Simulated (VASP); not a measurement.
# ZnO (P1) in VASP: further runs

The runs below take ZnO through electric field gradients, with LDA.

All numbers are computed with VASP 6.6.1; they aren't measurements. Logs are shortened: lines on timing, memory, paths and dates and some standing lists are left out, and cuts for length are marked.

### Step 1. The cell of the first run

The typed cell holds 4 atoms: a = 3.249 Å, b = 3.235 Å, c = 5.204 Å, α = 89.79°, β = 89.43°, γ = 119.57°.

### Step 2. Electric field gradients, LDA (equal xy, yz and zx shear strains of +1 %)

Contents of INCAR:

```
SYSTEM = ZnO
PREC = Accurate
ENCUT = 520
EDIFF = 1E-8
ISMEAR = -1
SIGMA = 0.01
LREAL = .FALSE.
LASPH = .TRUE.
NELM = 120
ALGO = Normal
ISIF = 2
LWAVE = .FALSE.
LCHARG = .FALSE.
GGA = CA
LEFG = .TRUE.
NBANDS = 26
GGA_COMPAT = .FALSE.
```

Contents of KPOINTS:

```
Automatic mesh
0
G
  8 8 5
  0 0 0
```

Contents of POSCAR:

```
ZnO
1.0
    3.2493987239      0.0162469936      0.0162469936
   -1.6106290527      2.8059383451      0.0059468124
    0.0260190000      0.0260190000      5.2038000000
Zn O
2 2
Direct
    0.3333333333      0.6666666667      0.0000000000
    0.6666666667      0.3333333333      0.5000000000
    0.3333333333      0.6666666667      0.3821000000
    0.6666666667      0.3333333333      0.8821000000
```

Potentials or basis: VASP PAW LDA potentials, release 64 (Zn, O).

The run is started by

```
> cat potpaw_LDA.64/Zn/POTCAR potpaw_LDA.64/O/POTCAR > POTCAR
> mpirun -np 1 vasp_std > vasp.out
```

OUTCAR:

```text
SYSTEM = ZnO
   PREC = Accurate
   ENCUT = 520
   EDIFF = 1E-8
   ISMEAR = -1
   LREAL = .FALSE.
   LASPH = .TRUE.
   NELM = 120
   ISIF = 2
   GGA = CA

 ion  position               nearest neighbor table
   1  0.333  0.667  0.000-   4 1.96   4 1.97   3 1.99   4 1.99
   2  0.667  0.333  0.500-   3 1.97   3 1.97   3 1.98   4 1.99
   3  0.333  0.667  0.382-   2 1.97   2 1.97   2 1.98   1 1.99
   4  0.667  0.333  0.882-   1 1.96   1 1.97   2 1.99   1 1.99

  LATTYP: Found a triclinic cell.
 ALAT       =     3.2635546090
 B/A-ratio  =     0.9913558883
 C/A-ratio  =     1.5945589141
 COS(alpha) =     0.0036852528
 COS(beta)  =     0.0136346634
 COS(gamma) =     0.5000188430

  Lattice vectors:

 A1 = (   1.6387696712,   2.8221853387,   0.0221938060)
 A2 = (  -1.6106290527,   2.8059383451,   0.0059468124)
 A3 = (   0.0260190000,   0.0260190000,   5.2038000000)

Analysis of symmetry for initial positions (statically):
=====================================================================
 Subroutine PRICEL returns:
 Original cell was already a primitive cell.

 Routine SETGRP: Setting up the symmetry group for a
 triclinic supercell.

 Subroutine GETGRP returns: Found  1 space group operations
 (whereof  1 operations were pure point group operations)
 out of a pool of  2 trial point group operations.

The static configuration has the point symmetry C_1 .

Analysis of symmetry for dynamics (positions and initial velocities):
=====================================================================
 Subroutine PRICEL returns:
 Original cell was already a primitive cell.

 Routine SETGRP: Setting up the symmetry group for a
 triclinic supercell.

 Subroutine GETGRP returns: Found  1 space group operations
 (whereof  1 operations were pure point group operations)
 out of a pool of  2 trial point group operations.

The dynamic configuration has the point symmetry C_1 .

 Subroutine INISYM returns: Found  1 space group operations
 (whereof  1 operations are pure point group operations),
 and found     1 'primitive' translations

----------------------------------------------------------------------------------------

                                     Primitive cell

  volume of cell :      47.5800

  direct lattice vectors                    reciprocal lattice vectors
     3.249398724  0.016246994  0.016246994     0.306880536  0.176156782 -0.002415187
    -1.610629053  2.805938345  0.005946812    -0.001768039  0.355375898 -0.001768039
     0.026019000  0.026019000  5.203800000    -0.000956104 -0.000956104  0.192176823

  length of vectors
     3.249479958  3.235344079  5.203930093     0.353854078  0.355384694  0.192181580

  position of ions in fractional coordinates (direct lattice)
     0.333333333  0.666666667  0.000000000
     0.666666667  0.333333333  0.500000000
     0.333333333  0.666666667  0.382100000
     0.666666667  0.333333333  0.882100000

  ion indices of the primitive-cell ions
   primitive index   ion index
                 1           1
                 2           2
                 3           3
                 4           4

----------------------------------------------------------------------------------------

 KPOINTS: Automatic mesh

Automatic generation of k-mesh.
 Grid dimensions read from file:
 generate k-points for:    8    8    5

 Generating k-lattice:

  Cartesian coordinates                     Fractional coordinates (reciprocal lattice)
     0.038360067  0.022019598 -0.000301898     0.125000000  0.000000000  0.000000000
    -0.000221005  0.044421987 -0.000221005     0.000000000  0.125000000  0.000000000
    -0.000191221 -0.000191221  0.038435365    -0.000000000 -0.000000000  0.200000000

  Length of vectors
[... 38 lines left out ...]
   number of dos      NEDOS =    301   number of ions     NIONS =      4
   total plane-waves  NPLWV =  23040
   dimension x,y,z NGX =    24 NGY =   24 NGZ =   40
   dimension x,y,z NGXF=    48 NGYF=   48 NGZF=   80
   ions per type =               2   2
   NGX,Y,Z   is equivalent  to a cutoff of  12.28, 12.33, 12.78 a.u.
   NGXF,Y,Z  is equivalent  to a cutoff of  24.56, 24.66, 25.56 a.u.
 SYSTEM =  ZnO
   PREC   = accura    normal or accurate (medium, high low for compatibility)
   ISTART =      0    job   : 0-new  1-cont  2-samecut
   ICHARG =      2    charge: 1-file 2-atom 10-const
   ISPIN  =      1    spin polarized calculation?
   LNONCOLLINEAR =      F non collinear calculations
   LSORBIT =      F    spin-orbit coupling
   LASPH  =      T    aspherical Exc in radial PAW
   ENCUT  =  520.0 eV  38.22 Ry    6.18 a.u.   6.04  6.02  9.68*2*pi/ulx,y,z
   NELM   =    120;   NELMIN=  2; NELMDL= -5     # of ELM steps
   EDIFF  = 0.1E-07   stopping-criterion for ELM
   LREAL  =      F    real-space projection
   EDIFFG = 0.1E-06   stopping-criterion for IOM
   NSW    =      0    number of steps for IOM
   IBRION =     -1    ionic relax: 0-MD 1-quasi-New 2-CG
   NFREE  =      0    steps in history (QN), initial steepest desc. (CG)
   ISIF   =      2    stress and relaxation
   ISYM   =      2    0-nonsym 1-usesym 2-fastsym
   POTIM  = 0.5000    time-step for ionic-motion
   TEBEG  =    0.0;   TEEND  =   0.0 temperature during run
   PSTRESS=    0.0 pullay stress
   NELECT =      36.0000    total number of electrons
   NUPDOWN=      -1.0000    fix difference up-down
   EMIN   =  10.00;   EMAX   =-10.00  energy-range for DOS
   EFERMI =   0.00;   METHOD = LEGACY
   ISMEAR =    -1;   SIGMA  =   0.01  broadening in eV -4-tet -1-fermi 0-gaus
   EFERMI_NEDOS =   21; number of points for ismear=-14 and -15
   IALGO  =     38    algorithm
   IMIX   =      4    mixing-type and parameters
     AMIX     =   0.40;   BMIX     =  1.00
     AMIX_MAG =   1.60;   BMIX_MAG =  1.00
  volume/ion in A,a.u.               =      11.90        80.27
  Fermi-wavevector in a.u.,A,eV,Ry     =   1.491766  2.819029 30.277945  2.225366
  Thomas-Fermi vector in A             =   2.604379
   LORBIT       =      0    0 simple, 1 ext, 2 COOP (PROOUT), +10 PAW based schemes
   GGA     = CA    functional components
   LHFCALC =     F    Hartree Fock is set to
   AEXX    =    0.0000 exact exchange contribution
   IVDW    =     0    specifies the selected vdW correction
   LEPSILON=     F    determine dielectric tensor
   LRPA    =     F    only Hartree local field effects (RPA)
 non-spin polarized calculation
  energy-cutoff  :      520.00
  volume of cell :       47.58
 maximum number of plane-waves:      1302
   NGX = 13   NGY = 13   NGZ = 19

 number of electron      36.0000018 magnetization

 Free energy of the ion-electron system (eV)
  ---------------------------------------------------
  ext. energy  EPLUGINS =         0.00000000
  ---------------------------------------------------
  free energy    TOTEN  =       -21.11931543 eV

  energy without entropy =      -21.11931543  energy(sigma->0) =      -21.11931543

 E-fermi :   1.1726     XC(G=0): -11.4654

 val. band max:        0.8977662606   @ k =   0.0000   0.0000   0.0000
 cond. band min:       1.6247663364   @ k =   0.0000   0.0000   0.0000
 fundamental gap:      0.7270000758
 Fermi energy:         1.1726239392

 k-point     1 :       0.0000    0.0000    0.0000
  band No.  band energies     occupation
      1     -16.9228      2.00000
      2     -16.1473      2.00000
      3      -4.9060      2.00000
      4      -4.9013      2.00000
      5      -4.8172      2.00000
      6      -4.7983      2.00000
[... 685 lines left out ...]
     25      13.5170      0.00000
     26      14.0167      0.00000

 [... further k-points ...]

------------------------ aborting loop because EDIFF is reached ----------------------------------------

  FORCE on cell =-STRESS in cart. coord.  units (eV):
  Direction    XX          YY          ZZ          XY          YZ          ZX
  --------------------------------------------------------------------------------------
  -------------------------------------------------------------------------------------
  Total       -1.8351781     -1.8371175     -1.6601123     -0.2639584     -0.1656023     -0.1657240
  in kB      -61.7965221    -61.8618286    -55.9014766     -8.8883522     -5.5763765     -5.5804758
  external PRESSURE =     -59.8532758 kB  Pullay stress =       0.0000000 kB

 VOLUME and BASIS-vectors are now :
 -----------------------------------------------------------------------------
  energy-cutoff  :      520.00
  volume of cell :       47.58
      direct lattice vectors                 reciprocal lattice vectors
     3.249398724  0.016246994  0.016246994     0.306880536  0.176156782 -0.002415187
    -1.610629053  2.805938345  0.005946812    -0.001768039  0.355375898 -0.001768039
     0.026019000  0.026019000  5.203800000    -0.000956104 -0.000956104  0.192176823

 POSITION                                       TOTAL-FORCE (eV/Angst)
 -----------------------------------------------------------------------------------
      0.00938      1.87604      0.00938        -0.098853     -0.035822      0.043229
      1.64240      0.95915      2.61471         0.025070     -0.037853      0.040974
      0.01932      1.88598      1.99775        -0.034674      0.037898     -0.040576
      1.65234      0.96910      4.60309         0.108456      0.035776     -0.043627
 -----------------------------------------------------------------------------------
    total drift:                                0.000173      0.000148     -0.000232

  FREE ENERGIE OF THE ION-ELECTRON SYSTEM (eV)
  ---------------------------------------------------
  free  energy   TOTEN  =       -21.1193154336 eV

  energy  without entropy=      -21.1193154336  energy(sigma->0) =      -21.11931543

 Electric field gradients (V/A^2)
---------------------------------------------------------------------
 ion       V_xx      V_yy      V_zz      V_xy      V_xz      V_yz
---------------------------------------------------------------------
   1      -1.706    -6.148     7.854     3.981     2.202    -0.121
   2      -6.151    -1.654     7.805    -0.489    -2.415    -0.093
   3       1.978     1.535    -3.513     1.402     1.855     1.317
   4       1.565     1.938    -3.503     0.995     0.776     1.313
---------------------------------------------------------------------

 Electric field gradients after diagonalization (V/A^2)
 (convention: |V_zz| > |V_xx| > |V_yy|)
----------------------------------------------------------------------
 ion       V_xx      V_yy      V_zz     asymmetry (V_yy - V_xx)/ V_zz
----------------------------------------------------------------------
   1       8.378     0.199    -8.578       0.953
   2      -6.607    -1.604     8.212       0.609
   3       3.873     0.344    -4.217       0.837
   4       3.108     0.750    -3.858       0.611
----------------------------------------------------------------------

           NMR quadrupolar parameters

 Cq : quadrupolar parameter    Cq=e*Q*V_zz/h
 eta: asymmetry parameters     (V_yy - V_xx)/ V_zz
 Q  : nuclear electric quadrupole moment in mb (millibarn)
----------------------------------------------------------------------
 ion       Cq(MHz)       eta       Q (mb)
----------------------------------------------------------------------
   1      -0.021       0.953       1.000
   2       0.020       0.609       1.000
   3      -0.010       0.837       1.000
   4      -0.009       0.611       1.000
----------------------------------------------------------------------
```

It took 1.7 min on 1 thread of Oxide Virtual Turin-like, shared host; peak memory 0.23 GiB.

Results:

* Free energy: -21.1193 eV
* Pressure: -6.0 GPa
* Largest force: 0.122 eV/Å
* Band gap on the k mesh: 0.73 eV
* Largest electric field gradient by atom: Zn -8.6, +8.2; O -4.2, -3.9 V/Å²

Forces on the atoms (eV/Å):
```
Zn  -0.099 -0.036  0.043
Zn   0.025 -0.038  0.041
O   -0.035  0.038 -0.041
O    0.108  0.036 -0.044
```

Levels at points of the mesh, in eV from the valence-band top:
```
           k point  band 15  band 16  band 17  band 18  band 19  band 20  band 21  band 22
(0.00, 0.00, 0.00)    -0.80    -0.11    -0.02     0.00     0.73     5.05     8.10    12.54
(0.50, 0.00, 0.00)    -2.90    -2.27    -1.30    -0.86     5.68     6.71     7.43     8.34
(0.00, 0.50, 0.00)    -2.87    -2.32    -1.31    -0.89     5.66     6.69     7.46     8.33
(0.50, 0.50, 0.00)    -2.85    -2.36    -1.31    -0.92     5.65     6.67     7.49     8.32
```

Electric field gradients, principal values (V/Å²):
| atom | least | middle | greatest (by size) |
| --- | --- | --- | --- |
| 1 Zn | 0.199 | 8.378 | -8.578 |
| 2 Zn | -1.604 | -6.607 | 8.212 |
| 3 O | 0.344 | 3.873 | -4.217 |
| 4 O | 0.750 | 3.108 | -3.858 |

Caveat: the cell differs from its parent crystal (equal xy, yz and zx shear strains of +1 %); the cell stands under tension; semilocal functionals underestimate gaps, and a narrow one can read as zero; without QUAD_EFG the Cq values of the log hold for a quadrupole moment of 1 mb, not for the nuclei.

### Step 3. Electric field gradients, LDA (equal xy, yz and zx shear strains of +1 %)

Contents of INCAR:

```
SYSTEM = ZnO
PREC = Accurate
ENCUT = 520
EDIFF = 1E-8
ISMEAR = -1
SIGMA = 0.01
LREAL = .False.
LASPH = .True.
NELM = 120
ALGO = Normal
ISIF = 2
LWAVE = .False.
LCHARG = .False.
LEFG = .True.
NBANDS = 26
GGA_COMPAT = .False.
```

Contents of KPOINTS:

```
Automatic mesh
0
Gamma
  8 8 5
  0 0 0
```

POSCAR is that of step 2.

Potentials or basis: VASP PAW LDA potentials, release 64 (Zn, O).

The run is started by

```
> cat potpaw_LDA.64/Zn/POTCAR potpaw_LDA.64/O/POTCAR > POTCAR
> mpirun -np 1 vasp_std > vasp.out
```

OUTCAR:

```text
SYSTEM = ZnO
   PREC = Accurate
   ENCUT = 520
   EDIFF = 1E-8
   ISMEAR = -1
   LREAL = .False.
   LASPH = .True.
   NELM = 120
   ISIF = 2

 ion  position               nearest neighbor table
   1  0.333  0.667  0.000-   4 1.96   4 1.97   3 1.99   4 1.99
   2  0.667  0.333  0.500-   3 1.97   3 1.97   3 1.98   4 1.99
   3  0.333  0.667  0.382-   2 1.97   2 1.97   2 1.98   1 1.99
   4  0.667  0.333  0.882-   1 1.96   1 1.97   2 1.99   1 1.99

  LATTYP: Found a triclinic cell.
 ALAT       =     3.2635546090
 B/A-ratio  =     0.9913558883
 C/A-ratio  =     1.5945589141
 COS(alpha) =     0.0036852528
 COS(beta)  =     0.0136346634
 COS(gamma) =     0.5000188430

  Lattice vectors:

 A1 = (   1.6387696712,   2.8221853387,   0.0221938060)
 A2 = (  -1.6106290527,   2.8059383451,   0.0059468124)
 A3 = (   0.0260190000,   0.0260190000,   5.2038000000)

Analysis of symmetry for initial positions (statically):
[... 902 lines left out ...]
      0.00938      1.87604      0.00938        -0.098853     -0.035822      0.043229
      1.64240      0.95915      2.61471         0.025070     -0.037853      0.040974
      0.01932      1.88598      1.99775        -0.034674      0.037898     -0.040576
      1.65234      0.96910      4.60309         0.108456      0.035776     -0.043627
 -----------------------------------------------------------------------------------
    total drift:                                0.000173      0.000148     -0.000232

  FREE ENERGIE OF THE ION-ELECTRON SYSTEM (eV)
  ---------------------------------------------------
  free  energy   TOTEN  =       -21.1193154336 eV

  energy  without entropy=      -21.1193154336  energy(sigma->0) =      -21.11931543

 Electric field gradients (V/A^2)
---------------------------------------------------------------------
 ion       V_xx      V_yy      V_zz      V_xy      V_xz      V_yz
---------------------------------------------------------------------
   1      -1.706    -6.148     7.854     3.981     2.202    -0.121
   2      -6.151    -1.654     7.805    -0.489    -2.415    -0.093
   3       1.978     1.535    -3.513     1.402     1.855     1.317
   4       1.565     1.938    -3.503     0.995     0.776     1.313
---------------------------------------------------------------------

 Electric field gradients after diagonalization (V/A^2)
 (convention: |V_zz| > |V_xx| > |V_yy|)
----------------------------------------------------------------------
 ion       V_xx      V_yy      V_zz     asymmetry (V_yy - V_xx)/ V_zz
----------------------------------------------------------------------
   1       8.378     0.199    -8.578       0.953
   2      -6.607    -1.604     8.212       0.609
   3       3.873     0.344    -4.217       0.837
   4       3.108     0.750    -3.858       0.611
----------------------------------------------------------------------

           NMR quadrupolar parameters

 Cq : quadrupolar parameter    Cq=e*Q*V_zz/h
 eta: asymmetry parameters     (V_yy - V_xx)/ V_zz
 Q  : nuclear electric quadrupole moment in mb (millibarn)
----------------------------------------------------------------------
 ion       Cq(MHz)       eta       Q (mb)
----------------------------------------------------------------------
   1      -0.021       0.953       1.000
   2       0.020       0.609       1.000
   3      -0.010       0.837       1.000
   4      -0.009       0.611       1.000
----------------------------------------------------------------------
```

stdout:

```text
POSCAR found type information on POSCAR ZnO
 POSCAR found :  2 types and       4 ions
 scaLAPACK will be used
 LDA part: xc-table for (Slater(with rela. corr.)+CA(PZ))
 , standard interpolation
 POSCAR, INCAR and KPOINTS ok, starting setup
 FFT: planning ... GRIDC
 FFT: planning ... GRID_SOFT
 FFT: planning ... GRID
 WAVECAR not read
 entering main loop
ion   1
     0.0000468     0.1087143    -0.0117481     0.3789564     0.0559049     0.0641978
     0.0000645     0.1087143    -0.0117481     0.3789564     0.0559049     0.0641978
     0.0000888     0.1087143    -0.0117481     0.3789564     0.0559049     0.0641978
     0.0001223     0.1087143    -0.0117481     0.3789564     0.0559049     0.0641978

     0.0000468    -3.7394649     0.0766979    -6.3122633    -2.0820107    -2.0618572
     0.0000645    -3.7393942     0.0766963    -6.3121155    -2.0819715    -2.0618184
     0.0000888    -3.7392776     0.0766935    -6.3118703    -2.0819071    -2.0617543
     0.0001223    -3.7390865     0.0766883    -6.3114653    -2.0818017    -2.0616488
[... 23 lines left out ...]
ion   4
     0.0000293    -0.3857611    -0.4124582     0.8259189    -0.2812903     0.0214320
     0.0000403    -0.3857611    -0.4124582     0.8259189    -0.2812903     0.0214320
     0.0000555    -0.3857611    -0.4124582     0.8259189    -0.2812903     0.0214320
     0.0000765    -0.3857611    -0.4124582     0.8259189    -0.2812903     0.0214320

     0.0000293    -1.0252989    -1.2221938     2.6970473    -0.7724287     0.1260702
     0.0000403    -1.0252988    -1.2221936     2.6970469    -0.7724286     0.1260702
     0.0000555    -1.0252985    -1.2221933     2.6970461    -0.7724284     0.1260701
     0.0000765    -1.0252980    -1.2221927     2.6970447    -0.7724281     0.1260701
```

Run time: 2.2 min. Hardware: 1 thread of Oxide Virtual Turin-like, shared host; peak memory 0.24 GiB.

What came out:

```
Free energy                             : -21.1193 eV
Pressure                                : -6.0 GPa
Largest force                           : 0.122 eV/Å
Band gap on the k mesh                  : 0.73 eV
Largest electric field gradient by atom : Zn -8.6, +8.2; O -4.2, -3.9 V/Å²
```

Forces on the atoms (eV/Å):
```
Zn  -0.099 -0.036  0.043
Zn   0.025 -0.038  0.041
O   -0.035  0.038 -0.041
O    0.108  0.036 -0.044
```

Electric field gradients, principal values (V/Å²):
| atom | least | middle | greatest (by size) |
| --- | --- | --- | --- |
| 1 Zn | 0.199 | 8.378 | -8.578 |
| 2 Zn | -1.604 | -6.607 | 8.212 |
| 3 O | 0.344 | 3.873 | -4.217 |
| 4 O | 0.750 | 3.108 | -3.858 |

Caveat: the cell differs from its parent crystal (equal xy, yz and zx shear strains of +1 %); the cell stands under tension; semilocal functionals underestimate gaps, and a narrow one can read as zero; without QUAD_EFG the Cq values of the log hold for a quadrupole moment of 1 mb, not for the nuclei.

(Continued in part 2 of 2.)
